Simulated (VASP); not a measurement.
# ZnO (P6_3/mmc) in VASP: a series of runs

ZnO is run at these levels: PBE, PBEsol; tasks: dielectric tensor, vibrations by perturbation theory.

All numbers are computed with VASP 6.6.1; they aren't measurements. Logs are shortened: lines on timing, memory, paths and dates and some standing lists are left out, and cuts for length are marked.

**1. The cell of the first run**

The structure is hexagonal, space group P6_3/mmc (No. 194). The conventional cell has a = 2.977 Å, b = 2.977 Å, c = 5.126 Å, α = 90.00°, β = 90.00°, γ = 120.00°. Zn (site symmetry -3m) has 6 O at 2.14 Å and 2 Zn at 2.56 Å within 2.8 Å. O (site symmetry -6m2) has 6 Zn at 2.14 Å within 2.8 Å.

**2. Dielectric tensor, PBE**

INCAR

```
SYSTEM = ZnO
PREC = Accurate
ENCUT = 520
EDIFF = 1E-8
ISMEAR = 0
SIGMA = 0.01
LREAL = .FALSE.
LASPH = .TRUE.
NELM = 100
ALGO = Normal
ISIF = 2
LWAVE = .FALSE.
LCHARG = .FALSE.
GGA = PE
LEPSILON = .TRUE.
```

KPOINTS

```
Automatic mesh
0
G
  9 9 4
  0 0 0
```

POSCAR

```
ZnO
1.0
    2.9768608459      0.0000000000      0.0000000000
   -1.4884304230      2.5780371161      0.0000000000
    0.0000000000      0.0000000000      5.1256343879
Zn O
2 2
Direct
    0.0000000000      0.0000000000      0.0000000000
    0.0000000000      0.0000000000      0.5000000000
    0.3333333333      0.6666666667      0.2500000000
    0.6666666667      0.3333333333      0.7500000000
```

Potentials or basis: VASP PAW PBE potentials, release 64 (Zn, O).

Command:

```
$ cat potpaw_PBE.64/Zn/POTCAR potpaw_PBE.64/O/POTCAR > POTCAR
$ mpirun -np 1 vasp_std > vasp.out
```

OUTCAR:

```text
SYSTEM = ZnO
   PREC = Accurate
   ENCUT = 520
   EDIFF = 1E-8
   ISMEAR = 0
   LREAL = .FALSE.
   LASPH = .TRUE.
   NELM = 100
   ISIF = 2
   GGA = PE
   LEPSILON = .TRUE.

 ion  position               nearest neighbor table
   1  0.000  0.000  0.000-   3 2.14   4 2.14   4 2.14   3 2.14   4 2.14   3 2.14   2 2.56   2 2.56

   2  0.000  0.000  0.500-   3 2.14   4 2.14   4 2.14   3 2.14   4 2.14   3 2.14   1 2.56   1 2.56

   3  0.333  0.667  0.250-   1 2.14   2 2.14   1 2.14   2 2.14   1 2.14   2 2.14
   4  0.667  0.333  0.750-   1 2.14   2 2.14   1 2.14   2 2.14   1 2.14   2 2.14

  LATTYP: Found a hexagonal cell.
 ALAT       =     2.9768608459
 C/A-ratio  =     1.7218253231

  Lattice vectors:

 A1 = (   2.9768608459,   0.0000000000,   0.0000000000)
 A2 = (  -1.4884304230,   2.5780371161,   0.0000000000)
 A3 = (   0.0000000000,   0.0000000000,   5.1256343879)

Analysis of symmetry for initial positions (statically):
=====================================================================
 Subroutine PRICEL returns:
 Original cell was already a primitive cell.

 Routine SETGRP: Setting up the symmetry group for a
 hexagonal supercell.

 Subroutine GETGRP returns: Found 24 space group operations
 (whereof 12 operations were pure point group operations)
 out of a pool of 24 trial point group operations.

The static configuration has the point symmetry D_3d.
 The point group associated with its full space group is D_6h.

Analysis of symmetry for dynamics (positions and initial velocities):
=====================================================================
 Subroutine PRICEL returns:
 Original cell was already a primitive cell.

 Routine SETGRP: Setting up the symmetry group for a
 hexagonal supercell.

 Subroutine GETGRP returns: Found 24 space group operations
 (whereof 12 operations were pure point group operations)
 out of a pool of 24 trial point group operations.

The dynamic configuration has the point symmetry D_3d.
 The point group associated with its full space group is D_6h.

 Subroutine INISYM returns: Found 24 space group operations
 (whereof 12 operations are pure point group operations),
 and found     1 'primitive' translations

----------------------------------------------------------------------------------------

                                     Primitive cell

  volume of cell :      39.3365

  direct lattice vectors                    reciprocal lattice vectors
     2.976860846  0.000000000  0.000000000     0.335924335  0.193946005  0.000000000
    -1.488430423  2.578037116  0.000000000     0.000000000  0.387892010  0.000000000
     0.000000000  0.000000000  5.125634388     0.000000000  0.000000000  0.195097801

  length of vectors
     2.976860846  2.976860846  5.125634388     0.387892010  0.387892010  0.195097801

  position of ions in fractional coordinates (direct lattice)
     0.000000000  0.000000000  0.000000000
     0.000000000  0.000000000  0.500000000
     0.333333333  0.666666667  0.250000000
     0.666666667  0.333333333  0.750000000

  ion indices of the primitive-cell ions
   primitive index   ion index
                 1           1
                 2           2
                 3           3
                 4           4

----------------------------------------------------------------------------------------

 KPOINTS: Automatic mesh

Automatic generation of k-mesh.
 Grid dimensions read from file:
 generate k-points for:    9    9    4

 Generating k-lattice:

  Cartesian coordinates                     Fractional coordinates (reciprocal lattice)
[... 85 lines left out ...]
   GGA     = PE    functional components
   LHFCALC =     F    Hartree Fock is set to
   AEXX    =    0.0000 exact exchange contribution
   IVDW    =     0    specifies the selected vdW correction
   LEPSILON=     T    determine dielectric tensor
   LRPA    =     F    only Hartree local field effects (RPA)
 non-spin polarized calculation
 Gauss-broadening in eV      SIGMA  =   0.01
  energy-cutoff  :      520.00
  volume of cell :       39.34
 maximum number of plane-waves:      1093
 NGX is ok and might be reduce to    24

--------------------------------------- Ionic step        1  -------------------------------------------

 number of electron      35.9999981 magnetization

 E-fermi :   2.8282     XC(G=0): -12.2463

 val. band max:        2.6871222893   @ k =   0.0000   0.0000   0.0000
 cond. band min:       3.4132443475   @ k =   0.0000   0.0000   0.0000
 fundamental gap:      0.7261220581
 Fermi energy:         2.8281671506

 k-point     1 :       0.0000    0.0000    0.0000
  band No.  band energies     occupation
      1     -15.8843      2.00000
      2     -14.6519      2.00000
      3      -4.7803      2.00000
      4      -3.1554      2.00000
      5      -3.1554      2.00000
      6      -2.9745      2.00000
[... 589 lines left out ...]
     21      11.1381      0.00000
     22      11.1381      0.00000

 [... further k-points ...]

  FORCE on cell =-STRESS in cart. coord.  units (eV):
  Direction    XX          YY          ZZ          XY          YZ          ZX
  --------------------------------------------------------------------------------------
  -------------------------------------------------------------------------------------
  Total        2.1921460      2.1921460      2.3218273     -0.0000000      0.0000000     -0.0000000
  in kB       89.2862829     89.2862829     94.5682104     -0.0000000      0.0000000     -0.0000000
  external PRESSURE =      91.0469254 kB  Pullay stress =       0.0000000 kB

 VOLUME and BASIS-vectors are now :
 -----------------------------------------------------------------------------
  energy-cutoff  :      520.00
  volume of cell :       39.34
      direct lattice vectors                 reciprocal lattice vectors
     2.976860846  0.000000000  0.000000000     0.335924335  0.193946005  0.000000000
    -1.488430423  2.578037116  0.000000000     0.000000000  0.387892010  0.000000000
     0.000000000  0.000000000  5.125634388     0.000000000  0.000000000  0.195097801

 POSITION                                       TOTAL-FORCE (eV/Angst)
 -----------------------------------------------------------------------------------
      0.00000      0.00000      0.00000        -0.000000     -0.000000      0.000000
      0.00000      0.00000      2.56282        -0.000000     -0.000000      0.000000
     -0.00000      1.71869      1.28141         0.000000      0.000000     -0.000000
      1.48843      0.85935      3.84423        -0.000000      0.000000      0.000000
 -----------------------------------------------------------------------------------
    total drift:                               -0.000000      0.000000      0.000000

  FREE ENERGIE OF THE ION-ELECTRON SYSTEM (eV)
  ---------------------------------------------------
  free  energy   TOTEN  =       -16.8972527580 eV

  energy  without entropy=      -16.8972527580  energy(sigma->0) =      -16.89725276

 HEAD OF MICROSCOPIC STATIC DIELECTRIC TENSOR (INDEPENDENT PARTICLE, excluding Hartree and local field effects)
 ------------------------------------------------------
           5.637938    -0.000000     0.000000
          -0.000000     5.637938    -0.000000
           0.000000     0.000000     5.711715
 ------------------------------------------------------

 Free energy of the ion-electron system (eV)
  ---------------------------------------------------
  ---------------------------------------------------
  free energy    TOTEN  =        -0.52256604 eV

  energy without entropy =       -0.52256604

------------------------ aborting loop because EDIFF is reached ----------------------------------------

--------------------------------------- Ionic step        2  -------------------------------------------

------------------------ aborting loop because EDIFF is reached ----------------------------------------

--------------------------------------- Ionic step        3  -------------------------------------------

 Free energy of the ion-electron system (eV)
  ---------------------------------------------------
  ---------------------------------------------------
  free energy    TOTEN  =        -0.52849371 eV

  energy without entropy =       -0.52849371

------------------------ aborting loop because EDIFF is reached ----------------------------------------

 PIEZOELECTRIC TENSOR FIELD DIRECTION 3  (e Angst)
 -----------------------------------------------------------------------------
     0.00051  0.00000  0.00000           ( -0.00001  0.00000  0.00000)
     0.00000  0.00051 -0.00000           (  0.00000 -0.00001 -0.00000)
     0.00000 -0.00000 -0.00053           (  0.00000 -0.00000 -0.00003)

 PIEZOELECTRIC TENSOR FIELD DIRECTION 3  (C/m^2)
 -----------------------------------------------------------------------------
     0.00021  0.00000  0.00000
     0.00000  0.00021 -0.00000
     0.00000 -0.00000 -0.00021

 MACROSCOPIC STATIC DIELECTRIC TENSOR (including local field effects in DFT)
 ------------------------------------------------------
           5.565884    -0.000000     0.000000
          -0.000000     5.565884     0.000000
           0.000000     0.000000     5.624226
 ------------------------------------------------------

 PIEZOELECTRIC TENSOR (including local field effects)  for field in x, y, z        (e  Angst)
          XX          YY          ZZ          XY          YZ          ZX
  --------------------------------------------------------------------------------
  x     0.00000     0.00000     0.00000     0.00000     0.00000     0.00000
  y     0.00000     0.00000     0.00000     0.00000     0.00000     0.00000
  z     0.00000     0.00000     0.00000     0.00000     0.00000     0.00000

 PIEZOELECTRIC TENSOR (including local field effects)  for field in x, y, z        (C/m^2)
          XX          YY          ZZ          XY          YZ          ZX
  --------------------------------------------------------------------------------
  x     0.00000     0.00000     0.00000     0.00000     0.00000     0.00000
  y     0.00000     0.00000     0.00000     0.00000     0.00000     0.00000
  z     0.00000     0.00000     0.00000     0.00000     0.00000     0.00000

 BORN EFFECTIVE CHARGES (including local field effects) (in |e|, cummulative output)
 ---------------------------------------------------------------------------------
 ion    1
    1     2.34716    -0.00000     0.00000
    2    -0.00000     2.34716    -0.00000
    3     0.00000     0.00000     2.44190
 ion    2
    1     2.34716    -0.00000     0.00000
    2    -0.00000     2.34716     0.00000
    3    -0.00000    -0.00000     2.44190
 ion    3
    1    -2.34716     0.00000     0.00000
    2     0.00000    -2.34716     0.00000
    3    -0.00000     0.00000    -2.44190
 ion    4
    1    -2.34716     0.00000     0.00000
    2     0.00000    -2.34716     0.00000
    3    -0.00000     0.00000    -2.44190
```

Run time: 2.3 min. Hardware: 1 thread of Intel Xeon 6975P-C (Granite Rapids), shared host; peak memory 0.29 GiB.

What came out:

```
Band gap on the k mesh                  : 0.73 eV
Electronic dielectric tensor (diagonal) : 5.57, 5.57, 5.62
Born charges (mean of the diagonal)     : Zn +2.38; O -2.38 e
```

Levels at points of the mesh, in eV from the valence-band top:
```
           k point  band 16  band 17  band 18  band 19  band 20  band 21
(0.00, 0.00, 0.00)    -1.24     0.00     0.00     0.73     5.63     8.67
(0.00, 0.00, 0.50)    -0.53    -0.53    -0.53     3.82     3.82    11.04
```

Electronic dielectric tensor:
```
5.57 0.00 0.00
0.00 5.57 0.00
0.00 0.00 5.62
```

Born effective charge tensors (e):
atom 1, Zn
```
2.35 0.00 0.00
0.00 2.35 0.00
0.00 0.00 2.44
```
atom 2, Zn
```
2.35 0.00 0.00
0.00 2.35 0.00
0.00 0.00 2.44
```
atom 3, O
```
-2.35  0.00  0.00
 0.00 -2.35  0.00
 0.00  0.00 -2.44
```
atom 4, O
```
-2.35  0.00  0.00
 0.00 -2.35  0.00
 0.00  0.00 -2.44
```

Caveat: semilocal functionals underestimate gaps, and a narrow one can read as zero.

[end of part 1 of 2]
